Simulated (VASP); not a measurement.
# Sn in VASP: single point with PBE

Aim: the single point of Sn with PBE.

Program: VASP 6.6.1. These are calculated values, not measurements. Logs are shortened: lines on timing, memory, paths and dates and some standing lists are left out, and cuts for length are marked.

### Step 1. The cell of the first run

The cell holds a sublattice, 4 atoms: a = 4.668 Å, b = 4.692 Å, c = 8.951 Å, α = 105.19°, β = 90.00°, γ = 90.00°.

### Step 2. Single point, PBE

The input, INCAR:

```
SYSTEM = Sn
ALGO = Normal ; EDIFF = 1E-6
ENCUT = 400 ; GGA = PE
GGA_COMPAT = .FALSE. ; ISIF = 2
ISMEAR = 0 ; LASPH = .TRUE.
LCHARG = .FALSE. ; LREAL = .FALSE.
LWAVE = .FALSE. ; NBANDS = 36
NELM = 120 ; PREC = Accurate
SIGMA = 0.1
```

The input, KPOINTS:

```
k-points
0
G
  8 8 8
  0 0 0
```

The input, POSCAR:

```
Sn
1.0
   -4.6684900000      0.0000000000      0.0000000000
    0.0000000000     -4.6919260000      0.0000000000
    0.0000000000      2.3459630000      8.6376230000
Sn
4
Direct
    0.5000000000      0.2438640000      0.4877280000
    0.0000000000      0.7469610000      0.4939220000
    0.5000000000      0.9489130000      0.8978260000
    0.0000000000      0.0604680000      0.1209360000
```

Potentials or basis: VASP PAW PBE potentials, release 64 (Sn_d).

Started as:

```bash
$ cat potpaw_PBE.64/Sn_d/POTCAR > POTCAR
$ mpirun -np 1 vasp_std > vasp.out
```

OUTCAR:

```text
SYSTEM = Sn
   EDIFF = 1E-6
   ENCUT = 400
   GGA = PE
   ISIF = 2
   ISMEAR = 0
   LASPH = .TRUE.
   LREAL = .FALSE.
   NELM = 120
   PREC = Accurate

 ion  position               nearest neighbor table
   1  0.500  0.244  0.488-   2 3.31   2 3.31   2 3.31   2 3.31
   2  0.000  0.747  0.494-   1 3.31   1 3.31   1 3.31   1 3.31
   3  0.500  0.949  0.898-   4 3.03   4 3.03
   4  0.000  0.060  0.121-   3 3.03   3 3.03

  LATTYP: Found a base centered orthorhombic cell.
 ALAT       =     4.6919260000
 B/A-ratio  =     3.6819093055
 C/A-ratio  =     0.9950050363

  Lattice vectors:

 A1 = (   0.0000000000,  -2.3459630000,  -8.6376230000)
 A2 = (   0.0000000000,  -2.3459630000,   8.6376230000)
 A3 = (  -4.6684900000,   0.0000000000,   0.0000000000)

Analysis of symmetry for initial positions (statically):
=====================================================================
 Subroutine PRICEL returns:
 Original cell was already a primitive cell.

 Routine SETGRP: Setting up the symmetry group for a
 base centered orthorhombic supercell.

 Subroutine GETGRP returns: Found  4 space group operations
 (whereof  4 operations were pure point group operations)
 out of a pool of  8 trial point group operations.

The static configuration has the point symmetry C_2v.

Analysis of symmetry for dynamics (positions and initial velocities):
=====================================================================
 Subroutine PRICEL returns:
 Original cell was already a primitive cell.

 Routine SETGRP: Setting up the symmetry group for a
 base centered orthorhombic supercell.

 Subroutine GETGRP returns: Found  4 space group operations
 (whereof  4 operations were pure point group operations)
 out of a pool of  8 trial point group operations.

The dynamic configuration has the point symmetry C_2v.

 Subroutine INISYM returns: Found  4 space group operations
 (whereof  4 operations are pure point group operations),
 and found     1 'primitive' translations

----------------------------------------------------------------------------------------

                                     Primitive cell

  volume of cell :     189.2003

  direct lattice vectors                    reciprocal lattice vectors
[... 88 lines left out ...]
   LASPH  =      T    aspherical Exc in radial PAW
   ENCUT  =  400.0 eV  29.40 Ry    5.42 a.u.   7.61  7.65 14.60*2*pi/ulx,y,z
   NELM   =    120;   NELMIN=  2; NELMDL= -5     # of ELM steps
   EDIFF  = 0.1E-05   stopping-criterion for ELM
   LREAL  =      F    real-space projection
   EDIFFG = 0.1E-04   stopping-criterion for IOM
   NSW    =      0    number of steps for IOM
   IBRION =     -1    ionic relax: 0-MD 1-quasi-New 2-CG
   NFREE  =      0    steps in history (QN), initial steepest desc. (CG)
   ISIF   =      2    stress and relaxation
   ISYM   =      2    0-nonsym 1-usesym 2-fastsym
   POTIM  = 0.5000    time-step for ionic-motion
   TEBEG  =    0.0;   TEEND  =   0.0 temperature during run
   PSTRESS=    0.0 pullay stress
   NELECT =      56.0000    total number of electrons
   NUPDOWN=      -1.0000    fix difference up-down
   EMIN   =  10.00;   EMAX   =-10.00  energy-range for DOS
   EFERMI =   0.00;   METHOD = LEGACY
   ISMEAR =     0;   SIGMA  =   0.10  broadening in eV -4-tet -1-fermi 0-gaus
   EFERMI_NEDOS =   21; number of points for ismear=-14 and -15
   IALGO  =     38    algorithm
   IMIX   =      4    mixing-type and parameters
     AMIX     =   0.40;   BMIX     =  1.00
     AMIX_MAG =   1.60;   BMIX_MAG =  1.00
  volume/ion in A,a.u.               =      47.30       319.20
  Fermi-wavevector in a.u.,A,eV,Ry     =   1.091014  2.061717 16.195165  1.190311
  Thomas-Fermi vector in A             =   2.227250
   LORBIT       =      0    0 simple, 1 ext, 2 COOP (PROOUT), +10 PAW based schemes
   GGA     = PE    functional components
   LHFCALC =     F    Hartree Fock is set to
   AEXX    =    0.0000 exact exchange contribution
   IVDW    =     0    specifies the selected vdW correction
   LEPSILON=     F    determine dielectric tensor
   LRPA    =     F    only Hartree local field effects (RPA)
 non-spin polarized calculation
 Gauss-broadening in eV      SIGMA  =   0.10
  energy-cutoff  :      400.00
  volume of cell :      189.20
 maximum number of plane-waves:      3463
   NGX = 15   NGY = 15   NGZ = 29

 number of electron      55.9999996 magnetization

 Free energy of the ion-electron system (eV)
  ---------------------------------------------------
  ext. energy  EPLUGINS =         0.00000000
  ---------------------------------------------------
  free energy    TOTEN  =       -12.91754562 eV

  energy without entropy =      -12.89901936  energy(sigma->0) =      -12.90828249

 E-fermi :   2.7690     XC(G=0):  -7.7571

 val. band max:        2.7587307945   @ k =   0.0000   0.2500   0.1250
 cond. band min:       2.7909611189   @ k =   0.3750   0.5000   0.2500
 fundamental gap:      0.0322303244
 Fermi energy:         2.7690050473

 k-point     1 :       0.0000    0.0000    0.0000
  band No.  band energies     occupation
      1     -18.7873      2.00000
      2     -18.7805      2.00000
      3     -18.7407      2.00000
      4     -18.7396      2.00000
      5     -18.7040      2.00000
      6     -18.6879      2.00000
[... 925 lines left out ...]
     35       7.1870      0.00000
     36       8.0794      0.00000

 [... further k-points ...]

------------------------ aborting loop because EDIFF is reached ----------------------------------------

  FORCE on cell =-STRESS in cart. coord.  units (eV):
  Direction    XX          YY          ZZ          XY          YZ          ZX
  --------------------------------------------------------------------------------------
  -------------------------------------------------------------------------------------
  Total       -4.9146903     -5.8275794     -6.3288101      0.0000000      0.0000000      0.0000000
  in kB      -41.6183546    -49.3488406    -53.5933388      0.0000000      0.0000000      0.0000000
  external PRESSURE =     -48.1868447 kB  Pullay stress =       0.0000000 kB

 VOLUME and BASIS-vectors are now :
 -----------------------------------------------------------------------------
  energy-cutoff  :      400.00
  volume of cell :      189.20
      direct lattice vectors                 reciprocal lattice vectors
    -4.668490000  0.000000000  0.000000000    -0.214202022  0.000000000  0.000000000
     0.000000000 -4.691926000  0.000000000     0.000000000 -0.213132091  0.057886296
     0.000000000  2.345963000  8.637623000     0.000000000  0.000000000  0.115772592

 POSITION                                       TOTAL-FORCE (eV/Angst)
 -----------------------------------------------------------------------------------
     -2.33425     -0.00000      4.21281         0.000000      0.000000     -0.010122
      0.00000     -2.34596      4.26631         0.000000      0.000000     -0.222910
     -2.33425     -2.34596      7.75508         0.000000      0.000000      0.081997
      0.00000      0.00000      1.04460         0.000000     -0.000000      0.151034
 -----------------------------------------------------------------------------------
    total drift:                               -0.000000     -0.000220      0.000183

  FREE ENERGIE OF THE ION-ELECTRON SYSTEM (eV)
  ---------------------------------------------------
  free  energy   TOTEN  =       -12.9175456194 eV

  energy  without entropy=      -12.8990193560  energy(sigma->0) =      -12.90828249
```

OSZICAR:

```text
N       E                     dE             d eps       ncg     rms          rms(c)
DAV:   1     0.486884880600E+03    0.48688E+03   -0.25045E+04  7640   0.172E+03
DAV:   2     0.505767415333E+02   -0.43631E+03   -0.43050E+03  7620   0.466E+02
DAV:   3    -0.101586122555E+02   -0.60735E+02   -0.60038E+02  8868   0.172E+02
DAV:   4    -0.129285156107E+02   -0.27699E+01   -0.27594E+01  8364   0.405E+01
DAV:   5    -0.130115983323E+02   -0.83083E-01   -0.83071E-01  9220   0.724E+00    0.224E+00
DAV:   6    -0.129376622569E+02    0.73936E-01   -0.92303E-02  9164   0.442E+00    0.126E+00
DAV:   7    -0.129153466693E+02    0.22316E-01   -0.14842E-01  8108   0.299E+00    0.233E-01
DAV:   8    -0.129171748065E+02   -0.18281E-02   -0.18885E-02  8328   0.117E+00    0.149E-01
DAV:   9    -0.129174220018E+02   -0.24720E-03   -0.18393E-03  8284   0.409E-01    0.493E-02
DAV:  10    -0.129175171031E+02   -0.95101E-04   -0.22652E-04  9116   0.138E-01    0.190E-02
DAV:  11    -0.129175398250E+02   -0.22722E-04   -0.36355E-05  8796   0.656E-02    0.585E-03
DAV:  12    -0.129175440706E+02   -0.42456E-05   -0.72222E-06  8348   0.172E-02    0.299E-03
DAV:  13    -0.129175455250E+02   -0.14545E-05   -0.20831E-06  5744   0.127E-02    0.768E-04
DAV:  14    -0.129175456194E+02   -0.94349E-07   -0.24993E-07  4688   0.863E-03
   1 F= -.12917546E+02 E0= -.12908282E+02  d E =-.185263E-01
```

stdout:

```text
POSCAR found type information on POSCAR Sn
 POSCAR found :  1 types and       4 ions
 scaLAPACK will be used
 LDA part: xc-table for (Slater+PW92), standard interpolation
 POSCAR, INCAR and KPOINTS ok, starting setup
 FFT: planning ... GRIDC
 FFT: planning ... GRID_SOFT
 FFT: planning ... GRID
 WAVECAR not read
 entering main loop
```

Wall time 7.1 min (1 thread of Oxide Virtual Turin-like, shared host); peak memory 0.42 GiB.

What came out:

| Property | Result |
| --- | --- |
| Free energy | -12.9175 eV |
| Pressure | -4.8 GPa |
| Largest force | 0.223 eV/Å |
| Band gap on the k mesh | zero (bands 28 and 29 overlap by 1.41 eV) |

Forces on the atoms (eV/Å):
```
Sn   0.000  0.000 -0.010
Sn   0.000  0.000 -0.223
Sn   0.000  0.000  0.082
Sn   0.000  0.000  0.151
```

Caveat: spin-orbit coupling is left out, which moves the levels of the heavy elements.

The gap in the log of VASP goes by the Fermi energy; the results here count the filled bands.